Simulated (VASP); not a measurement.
# OsIBr in VASP: notebook

OsIBr is run at these levels: LDA, PBEsol, PBE; tasks: single point.

All numbers are computed with VASP 6.6.1; they aren't measurements. Logs are shortened: lines on timing, memory, paths and dates and some standing lists are left out, and cuts for length are marked.

## (1) The cell of the first run

The cell holds a slab with vacuum, 3 atoms: a = 3.688 Å, b = 3.688 Å, c = 30.912 Å, α = 90.00°, β = 90.00°, γ = 120.00°.

## (2) Single point, LDA

Contents of INCAR:

```
PREC     = Accurate       # precision mode
ENCUT    = 520            # plane-wave cutoff, eV
EDIFF    = 1E-6           # SCF threshold, eV
ISMEAR   = -1             # smearing method
SIGMA    = 0.02           # smearing width, eV
LREAL    = F              # projectors in reciprocal space
LASPH    = T              # aspherical terms in the spheres
NELM     = 100            # most SCF steps
ALGO     = Normal         # electronic algorithm
ISIF     = 2              # what is computed and relaxed
LWAVE    = F              # write WAVECAR
LCHARG   = F              # write CHGCAR
LDIPOL   = T            
IDIPOL   = 3            
DIPOL    = 0.5 0.5 0.291
GGA      = CA             # functional
NBANDS   = 18             # bands
```

Contents of KPOINTS:

```
Automatic mesh
0
Gamma
  12 12 1
```

Contents of POSCAR:

```
OsIBr
1.0
    3.6878929309      0.0000000000      0.0000000000
   -1.8439464655      3.1938089646      0.0000000000
    0.0000000000      0.0000000000     30.9119133568
Os Br I
1 1 1
Direct
    0.3333333333      0.6666666667      0.2849963337
    0.6666666667      0.3333333333      0.3457886381
    0.6666666667      0.3333333333      0.2426646814
```

Potentials or basis: VASP PAW LDA potentials, release 64 (Os, Br, I).

Launch:

```console
> cat potpaw_LDA.64/Os/POTCAR potpaw_LDA.64/Br/POTCAR potpaw_LDA.64/I/POTCAR > POTCAR
> mpirun -np 1 vasp_std > vasp.out
```

OUTCAR:

```text
PREC = Accurate
   ENCUT = 520
   EDIFF = 1E-6
   ISMEAR = -1
   LREAL = F
   LASPH = T
   NELM = 100
   ISIF = 2
   GGA = CA

 ion  position               nearest neighbor table
   1  0.333  0.667  0.285-   3 2.50   3 2.50   3 2.50   2 2.84   2 2.84   2 2.84
   2  0.667  0.333  0.346-   1 2.84   1 2.84   1 2.84
   3  0.667  0.333  0.243-   1 2.50   1 2.50   1 2.50

  LATTYP: Found a hexagonal cell.
 ALAT       =     3.6878929309
 C/A-ratio  =     8.3819985927

  Lattice vectors:

 A1 = (   3.6878929309,   0.0000000000,   0.0000000000)
 A2 = (  -1.8439464655,   3.1938089646,   0.0000000000)
 A3 = (   0.0000000000,   0.0000000000,  30.9119133568)

Analysis of symmetry for initial positions (statically):
=====================================================================
 Subroutine PRICEL returns:
 Original cell was already a primitive cell.

 Routine SETGRP: Setting up the symmetry group for a
 hexagonal supercell.

 Subroutine GETGRP returns: Found  6 space group operations
 (whereof  6 operations were pure point group operations)
 out of a pool of 24 trial point group operations.

The static configuration has the point symmetry C_3v.

Analysis of symmetry for dynamics (positions and initial velocities):
=====================================================================
 Subroutine PRICEL returns:
 Original cell was already a primitive cell.

 Routine SETGRP: Setting up the symmetry group for a
 hexagonal supercell.

 Subroutine GETGRP returns: Found  6 space group operations
 (whereof  6 operations were pure point group operations)
 out of a pool of 24 trial point group operations.

The dynamic configuration has the point symmetry C_3v.

 Subroutine INISYM returns: Found  6 space group operations
 (whereof  6 operations are pure point group operations),
 and found     1 'primitive' translations

----------------------------------------------------------------------------------------

                                     Primitive cell

  volume of cell :     364.0937

  direct lattice vectors                    reciprocal lattice vectors
     3.687892931  0.000000000  0.000000000     0.271157547  0.156552883  0.000000000
    -1.843946465  3.193808965  0.000000000     0.000000000  0.313105765  0.000000000
     0.000000000  0.000000000 30.911913357     0.000000000  0.000000000  0.032349987

  length of vectors
     3.687892931  3.687892931 30.911913357     0.313105765  0.313105765  0.032349987

  position of ions in fractional coordinates (direct lattice)
     0.333333333  0.666666667  0.284996334
     0.666666667  0.333333333  0.345788638
     0.666666667  0.333333333  0.242664681

  ion indices of the primitive-cell ions
   primitive index   ion index
                 1           1
                 2           2
                 3           3

----------------------------------------------------------------------------------------

 KPOINTS: Automatic mesh

Automatic generation of k-mesh.
 Grid dimensions read from file:
 generate k-points for:   12   12    1

 Generating k-lattice:

  Cartesian coordinates                     Fractional coordinates (reciprocal lattice)
     0.022596462  0.013046074  0.000000000     0.083333333  0.000000000  0.000000000
     0.000000000  0.026092147  0.000000000     0.000000000  0.083333333  0.000000000
     0.000000000  0.000000000  0.032349987     0.000000000  0.000000000  1.000000000

  Length of vectors
     0.026092147  0.026092147  0.032349987

  Shift w.r.t. Gamma in fractional coordinates (k-lattice)
     0.000000000  0.000000000  0.000000000

 Subroutine IBZKPT returns following result:
 ===========================================

 Found     19 irreducible k-points:

 Following reciprocal coordinates:
            Coordinates               Weight
  0.000000  0.000000  0.000000      1.000000
  0.083333 -0.000000  0.000000      6.000000
  0.166667  0.000000  0.000000      6.000000
  0.250000  0.000000  0.000000      6.000000
  0.333333 -0.000000  0.000000      6.000000
  0.416667  0.000000  0.000000      6.000000
[... 11 lines left out ...]
  0.333333  0.250000  0.000000     12.000000
  0.333333  0.333333  0.000000      2.000000
   k-points           NKPTS =     19   k-points in BZ     NKDIM =     19   number of bands    NBANDS=     18
   number of dos      NEDOS =    301   number of ions     NIONS =      3
   total plane-waves  NPLWV = 188160
   dimension x,y,z NGX =    28 NGY =   28 NGZ =  240
   dimension x,y,z NGXF=    56 NGYF=   56 NGZF=  480
   ions per type =               1   1   1
   NGX,Y,Z   is equivalent  to a cutoff of  12.62, 12.62, 12.91 a.u.
   NGXF,Y,Z  is equivalent  to a cutoff of  25.24, 25.24, 25.81 a.u.
 SYSTEM =  unknown system
   PREC   = accura    normal or accurate (medium, high low for compatibility)
   ISTART =      0    job   : 0-new  1-cont  2-samecut
   ICHARG =      2    charge: 1-file 2-atom 10-const
   ISPIN  =      1    spin polarized calculation?
   LNONCOLLINEAR =      F non collinear calculations
   LSORBIT =      F    spin-orbit coupling
   LASPH  =      T    aspherical Exc in radial PAW
   ENCUT  =  520.0 eV  38.22 Ry    6.18 a.u.   6.86  6.86 57.48*2*pi/ulx,y,z
   NELM   =    100;   NELMIN=  2; NELMDL= -5     # of ELM steps
   EDIFF  = 0.1E-05   stopping-criterion for ELM
   LREAL  =      F    real-space projection
   EDIFFG = 0.1E-04   stopping-criterion for IOM
   NSW    =      0    number of steps for IOM
   IBRION =     -1    ionic relax: 0-MD 1-quasi-New 2-CG
   NFREE  =      0    steps in history (QN), initial steepest desc. (CG)
   ISIF   =      2    stress and relaxation
   ISYM   =      2    0-nonsym 1-usesym 2-fastsym
   POTIM  = 0.5000    time-step for ionic-motion
   TEBEG  =    0.0;   TEEND  =   0.0 temperature during run
   PSTRESS=    0.0 pullay stress
   NELECT =      22.0000    total number of electrons
   NUPDOWN=      -1.0000    fix difference up-down
   EMIN   =  10.00;   EMAX   =-10.00  energy-range for DOS
   EFERMI =   0.00;   METHOD = LEGACY
   ISMEAR =    -1;   SIGMA  =   0.02  broadening in eV -4-tet -1-fermi 0-gaus
   EFERMI_NEDOS =   21; number of points for ismear=-14 and -15
   IALGO  =     38    algorithm
   IMIX   =      4    mixing-type and parameters
     AMIX     =   0.40;   BMIX     =  1.00
     AMIX_MAG =   1.60;   BMIX_MAG =  1.00
  volume/ion in A,a.u.               =     121.36       819.01
  Fermi-wavevector in a.u.,A,eV,Ry     =   0.642409  1.213976  5.614972  0.412689
  Thomas-Fermi vector in A             =   1.709069
   LORBIT       =      0    0 simple, 1 ext, 2 COOP (PROOUT), +10 PAW based schemes
   GGA     = CA    functional components
   LHFCALC =     F    Hartree Fock is set to
   AEXX    =    0.0000 exact exchange contribution
   IVDW    =     0    specifies the selected vdW correction
   LEPSILON=     F    determine dielectric tensor
   LRPA    =     F    only Hartree local field effects (RPA)
 non-spin polarized calculation
  energy-cutoff  :      520.00
  volume of cell :      364.09
 maximum number of plane-waves:      9842
 NGX is ok and might be reduce to    28
   NGX = 13   NGY = 13   NGZ =115

 number of electron      22.0000000 magnetization

 dipolmoment           0.000000      0.000000      0.143818 electrons x Angstroem

 Free energy of the ion-electron system (eV)
  ---------------------------------------------------
  ext. energy  EPLUGINS =         0.00000000
  ---------------------------------------------------
  free energy    TOTEN  =       -14.34238943 eV

  energy without entropy =      -14.34238941  energy(sigma->0) =      -14.34238942

 E-fermi :  -1.9982     XC(G=0):  -2.4805

 val. band max:       -2.2738901376   @ k =   0.3333   0.3333   0.0000
 cond. band min:      -1.7091086500   @ k =   0.5000   0.0000   0.0000
 fundamental gap:      0.5647814876
 Fermi energy:        -1.9982313945

 k-point     1 :       0.0000    0.0000    0.0000
  band No.  band energies     occupation
      1     -18.6743      2.00000
      2     -17.6441      2.00000
      3      -9.4554      2.00000
      4      -7.4726      2.00000
      5      -7.4726      2.00000
      6      -5.5557      2.00000
[... 10 lines left out ...]
     17       2.0714      0.00000
     18       2.2191      0.00000

 k-point     2 :       0.0833   -0.0000    0.0000
  band No.  band energies     occupation
      1     -18.6172      2.00000
      2     -17.6168      2.00000
      3      -9.3762      2.00000
      4      -7.6857      2.00000
      5      -7.4666      2.00000
      6      -5.6898      2.00000
[... 10 lines left out ...]
     17       2.1820      0.00000
     18       2.5276      0.00000

 k-point     3 :       0.1667    0.0000    0.0000
  band No.  band energies     occupation
      1     -18.4564      2.00000
      2     -17.5397      2.00000
      3      -9.1592      2.00000
      4      -8.2040      2.00000
      5      -7.4661      2.00000
      6      -6.0380      2.00000
[... 10 lines left out ...]
     17       2.4795      0.00000
     18       3.0057      0.00000

 k-point     4 :       0.2500    0.0000    0.0000
  band No.  band energies     occupation
      1     -18.2242      2.00000
      2     -17.4270      2.00000
      3      -9.0192      2.00000
      4      -8.6626      2.00000
      5      -7.5034      2.00000
      6      -6.5151      2.00000
[... 270 lines left out ...]
      4      -8.5417      2.00000
      5      -8.0657      2.00000
      6      -6.8880      2.00000
[... 10 lines left out ...]
     17       3.9105      0.00000
     18       4.5187      0.00000

 k-point    18 :       0.3333    0.2500    0.0000
  band No.  band energies     occupation
      1     -17.6308      2.00000
      2     -17.0992      2.00000
      3      -9.5781      2.00000
      4      -8.7826      2.00000
      5      -7.9817      2.00000
      6      -6.9462      2.00000
[... 10 lines left out ...]
     17       4.5032      0.00000
     18       4.9314      0.00000

 k-point    19 :       0.3333    0.3333    0.0000
  band No.  band energies     occupation
      1     -17.5979      2.00000
      2     -17.0763      2.00000
      3      -9.2748      2.00000
      4      -9.1910      2.00000
      5      -7.9413      2.00000
      6      -6.9374      2.00000
[... 10 lines left out ...]
     17       4.5536      0.00000
     18       5.2206      0.00000

------------------------ aborting loop because EDIFF is reached ----------------------------------------

 vacuum level on the upper side and lower side of the slab       (xc-potential included)         1.080        -1.093

  FORCE on cell =-STRESS in cart. coord.  units (eV):
  Direction    XX          YY          ZZ          XY          YZ          ZX
  --------------------------------------------------------------------------------------
  -------------------------------------------------------------------------------------
  Total        0.0549032      0.0549032      0.0487505     -0.0000000      0.0000000      0.0000000
  in kB        0.2415990      0.2415990      0.2145241     -0.0000000      0.0000000      0.0000000
  external PRESSURE =       0.2325741 kB  Pullay stress =       0.0000000 kB

 VOLUME and BASIS-vectors are now :
 -----------------------------------------------------------------------------
  energy-cutoff  :      520.00
  volume of cell :      364.09
      direct lattice vectors                 reciprocal lattice vectors
     3.687892931  0.000000000  0.000000000     0.271157547  0.156552883  0.000000000
    -1.843946465  3.193808965  0.000000000     0.000000000  0.313105765  0.000000000
     0.000000000  0.000000000 30.911913357     0.000000000  0.000000000  0.032349987

 POSITION                                       TOTAL-FORCE (eV/Angst)
 -----------------------------------------------------------------------------------
     -0.00000      2.12921      8.80978        -0.000000      0.000000     -0.018151
      1.84395      1.06460     10.68899         0.000000     -0.000000      0.027664
      1.84395      1.06460      7.50123        -0.000000      0.000000     -0.009514
 -----------------------------------------------------------------------------------
    total drift:                               -0.000000      0.000000     -0.000179

  FREE ENERGIE OF THE ION-ELECTRON SYSTEM (eV)
  ---------------------------------------------------
  free  energy   TOTEN  =       -14.3423894261 eV

  energy  without entropy=      -14.3423894080  energy(sigma->0) =      -14.34238942

 vacuum level on the upper side and lower side of the slab         3.206         0.997
```

Run time: 3.3 min. Hardware: 1 thread of Oxide Virtual Turin-like, shared host; peak memory 0.4 GiB.

Results:

```yaml
Free_energy: -14.3424 eV
Largest_force: 0.028 eV/Å
Band_gap_on_the_k_mesh: 0.56 eV (least direct gap 0.73 eV)
```

Forces on the atoms (eV/Å):
```
Os   0.000  0.000 -0.018
Br   0.000  0.000  0.028
I    0.000  0.000 -0.010
```

Levels at points of the mesh, in eV from the valence-band top:
| k point | band 9 | band 10 | band 11 | band 12 | band 13 | band 14 |
| --- | --- | --- | --- | --- | --- | --- |
| (0.00, 0.00, 0.00) | -1.26 | -0.61 | -0.61 | 1.34 | 1.34 | 1.90 |
| (0.50, 0.00, 0.00) | -2.15 | -0.76 | -0.73 | 0.56 | 1.27 | 2.15 |

Caveat: spin-orbit coupling is left out, which moves the levels of the heavy elements.

## (3) Single point, PBEsol

This run uses another cell than the first one.

Contents of INCAR:

```
SYSTEM = OsIBr
ALGO = Normal
DIPOL = 0.5 0.5 0.291
EDIFF = 1E-6
ENCUT = 520
GGA = PS
IDIPOL = 3
ISIF = 2
ISMEAR = -1
LASPH = .True.
LCHARG = .False.
LDIPOL = .True.
LREAL = .False.
LWAVE = .False.
NBANDS = 18
NELM = 100
PREC = Accurate
SIGMA = 0.02
```

Contents of KPOINTS:

```
k-points
0
Gamma
  12 12 1
  0 0 0
```

Contents of POSCAR:

```
OsIBr
1.0
    3.7171253432      0.0000000000      0.0000000000
   -1.8585626716      3.2191249763      0.0000000000
    0.0000000000      0.0000000000     30.9119133568
Os Br I
1 1 1
Direct
    0.3333333333      0.6666666667      0.2848176515
    0.6666666667      0.3333333333      0.3462089911
    0.6666666667      0.3333333333      0.2424230106
```

Potentials or basis: VASP PAW PBE potentials, release 64 (Os, Br, I).

Launch:

```console
> cat potpaw_PBE.64/Os/POTCAR potpaw_PBE.64/Br/POTCAR potpaw_PBE.64/I/POTCAR > POTCAR
> mpirun -np 1 vasp_std > vasp.out
```

OUTCAR:

```text
SYSTEM = OsIBr
   EDIFF = 1E-6
   ENCUT = 520
   GGA = PS
   ISIF = 2
   ISMEAR = -1
   LASPH = .True.
   LREAL = .False.
   NELM = 100
   PREC = Accurate

 ion  position               nearest neighbor table
   1  0.333  0.667  0.285-   3 2.51   3 2.51   3 2.51   2 2.86   2 2.86   2 2.86
   2  0.667  0.333  0.346-   1 2.86   1 2.86   1 2.86
   3  0.667  0.333  0.242-   1 2.51   1 2.51   1 2.51

  LATTYP: Found a hexagonal cell.
 ALAT       =     3.7171253432
 C/A-ratio  =     8.3160804392

  Lattice vectors:

 A1 = (   3.7171253432,   0.0000000000,   0.0000000000)
[... 587 lines left out ...]
  --------------------------------------------------------------------------------------
  -------------------------------------------------------------------------------------
  Total        0.0853849      0.0853849      0.0546825      0.0000000      0.0000000      0.0000000
  in kB        0.3698457      0.3698457      0.2368580      0.0000000      0.0000000      0.0000000
  external PRESSURE =       0.3255165 kB  Pullay stress =       0.0000000 kB

 VOLUME and BASIS-vectors are now :
 -----------------------------------------------------------------------------
  energy-cutoff  :      520.00
  volume of cell :      369.89
      direct lattice vectors                 reciprocal lattice vectors
     3.717125343  0.000000000  0.000000000     0.269025095  0.155321711  0.000000000
    -1.858562672  3.219124976  0.000000000     0.000000000  0.310643422  0.000000000
     0.000000000  0.000000000 30.911913357     0.000000000  0.000000000  0.032349987

 POSITION                                       TOTAL-FORCE (eV/Angst)
 -----------------------------------------------------------------------------------
     -0.00000      2.14608      8.80426        -0.000000      0.000000      0.007656
      1.85856      1.07304     10.70198         0.000000     -0.000000      0.016317
      1.85856      1.07304      7.49376        -0.000000      0.000000     -0.023973
 -----------------------------------------------------------------------------------
    total drift:                               -0.000000      0.000000     -0.000246

  FREE ENERGIE OF THE ION-ELECTRON SYSTEM (eV)
  ---------------------------------------------------
  free  energy   TOTEN  =       -13.4164279597 eV

  energy  without entropy=      -13.4164279458  energy(sigma->0) =      -13.41642795

 vacuum level on the upper side and lower side of the slab         3.120         0.922
```

stdout:

```text
POSCAR found type information on POSCAR OsBrI
 POSCAR found :  3 types and       3 ions
 scaLAPACK will be used
 -----------------------------------------------------------------------------
|                                                                             |
|                                                                             |
|     You enforced a specific xc type in the INCAR file but a different       |
|     I HOPE YOU KNOW WHAT YOU ARE DOING!                                     |
|                                                                             |
 -----------------------------------------------------------------------------

 LDA part: xc-table for (Slater+PW92), standard interpolation
 POSCAR, INCAR and KPOINTS ok, starting setup
 FFT: planning ... GRIDC
 FFT: planning ... GRID_SOFT
 FFT: planning ... GRID
 WAVECAR not read
 entering main loop
```

Wall time 4.6 min (1 thread of Oxide Virtual Turin-like, shared host); peak memory 0.51 GiB.

What came out:

* Free energy: -13.4164 eV
* Largest force: 0.024 eV/Å
* Band gap on the k mesh: 0.57 eV (least direct gap 0.77 eV)

Forces on the atoms (eV/Å):
```
Os   0.000  0.000  0.008
Br   0.000  0.000  0.016
I    0.000  0.000 -0.024
```

Caveat: the PAW data sets were made with another functional, which shifts forces and pressure a little; spin-orbit coupling is left out, which moves the levels of the heavy elements.

## (4) Single point, PBE

This run uses another cell than the first one.

Contents of INCAR:

```
SYSTEM = OsIBr
ALGO = Normal
DIPOL = 0.5 0.5 0.291
EDIFF = 1E-7
ENCUT = 520
GGA = PE
IDIPOL = 3
ISIF = 2
ISMEAR = -1
LASPH = .True.
LCHARG = .True.
LDIPOL = .True.
LELF = .True.
LREAL = .False.
LVACPOTAV = .True.
LVHAR = .True.
LWAVE = .False.
NBANDS = 18
NELM = 80
PREC = Accurate
SIGMA = 0.02
```

KPOINTS is that of step 3.

Contents of POSCAR:

```
OsIBr
1.0
    3.7533212190      0.0000000000      0.0000000000
   -1.8766606095      3.2504715242      0.0000000000
    0.0000000000      0.0000000000     30.9119133568
Os Br I
1 1 1
Direct
    0.3333333333      0.6666666667      0.2845175089
    0.6666666667      0.3333333333      0.3468768943
    0.6666666667      0.3333333333      0.2420552500
```

Launch:

```console
> cat potpaw_PBE.64/Os/POTCAR potpaw_PBE.64/Br/POTCAR potpaw_PBE.64/I/POTCAR > POTCAR
> mpirun -np 1 vasp_std > vasp.out
```

Run time: 4.3 min. Hardware: 1 thread of Oxide Virtual Turin-like, shared host; peak memory 0.51 GiB.

The run converged. Its results:

```
Free energy            : -12.0403 eV
Largest force          : 0.180 eV/Å
Band gap on the k mesh : 0.59 eV (least direct gap 0.81 eV)
```

Forces in eV/Å, atoms in the order of the input:
```
Os   0.000  0.000  0.079
Br   0.000  0.000  0.101
I    0.000  0.000 -0.180
```

Levels at points of the mesh, in eV from the valence-band top:
```
           k point  band 9  band 10  band 11  band 12  band 13  band 14
(0.00, 0.00, 0.00)   -1.10    -0.57    -0.57     1.35     1.35     1.94
(0.50, 0.00, 0.00)   -1.94    -0.71    -0.64     0.59     1.25     2.28
```

Caveat: spin-orbit coupling is left out, which moves the levels of the heavy elements.

[end of part 1 of 2]
